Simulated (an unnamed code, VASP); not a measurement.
Two plane-wave programs on MgI2

File INCAR:

```
SYSTEM = MgI2
  PREC = Accurate
  ENCUT = 520
  EDIFF = 1E-7
  ISMEAR = 0
  SIGMA = 0.02
  LREAL = .False.
  LASPH = .True.
  NELM = 80
  ALGO = Normal
  ISIF = 2
  LWAVE = .False.
  LCHARG = .False.
  GGA = PS
  IBRION = 2
  NSW = 60
  EDIFFG = -0.008
```

KPOINTS

```
Automatic mesh
0
Gamma
  6 6 4
  0 0 0
```

POSCAR

```
MgI2
1.0
    4.1307255317      0.0000000000      0.0000000000
   -2.0653627658      3.5773132465      0.0000000000
    0.0000000000      0.0000000000      6.7082402027
Mg I
1 2
Direct
    0.0000000000      0.0000000000      0.0000000000
    0.3333333333      0.6666666667      0.7559814026
    0.6666666667      0.3333333333      0.2440185974
```

Input for the unnamed code:

```yaml
crystal:
  lattice:
    - [4.1307255317, 0.0, 0.0]
    - [-2.0653627658, 3.5773132465, 0.0]
    - [0.0, 0.0, 6.7082402027]
  atoms:
    - { symbol: Mg, position: [0.0, 0.0, 0.0] }
    - { symbol: I, position: [0.3333333333, 0.6666666667, 0.7559814026] }
    - { symbol: I, position: [0.6666666667, 0.3333333333, 0.2440185974] }
basis:
  ecutwfc: 420
kpoints:
  mp_grid: { grid: [6, 6, 4] }
hamiltonian:
  xc: pbesol
scf:
  occupations: { method: gaussian, width: 0.02 }
output:
  forces: true
  stress: true
  eigenvalues: true
relax:
  adjacent_minimum: "off"
  f_tol: 0.008
  max_steps: 40
```

Change from the starting cell: strain along c alone, the other axes held, atoms relaxed: -4.5 %.

Alike in both runs: task relaxation of the atoms; functional PBEsol; k mesh 6 × 6 × 4; occupations gaussian, width 0.02 eV; no spin polarisation.

```csv
,VASP,unnamed code
version,VASP 6.6.1,unnamed code
potentials or method,"VASP PAW PBE potentials, release 64 (Mg, I)","scalar-relativistic, plane waves, PAW"
plane-wave cutoff (eV),520,420
valence electrons in the cell,16,44
```

The unnamed code gave:

```
gap on the k mesh at the Fermi level, each at its own relaxed structure (eV) : 3.38
```

What did VASP give for the same quantities?

gap on the k mesh at the Fermi level, each at its own relaxed structure (eV): 3.36.

VASP's potentials were made for PBE, not for PBEsol. VASP's potentials hold 16 valence electrons a cell and the unnamed code's 44, so a difference there can come from the potentials and not from the codes. The unnamed code's warnings: stress scf threshold loose.

Spin-orbit coupling is off throughout.

Time and hardware:

- unnamed code: 11 s of wall time on 1 thread of an Arm Neoverse V2, started by `dft run input.yaml --threads 1 --pin off --max-ram 2560MiB --backend cpu --events-out ev --progress --plain --runs-dir out`.

Each run was timed once on a host shared with other jobs, which can slow it. The unnamed code's time covers its whole relaxation, of 4 steps. The unnamed code was a development build.
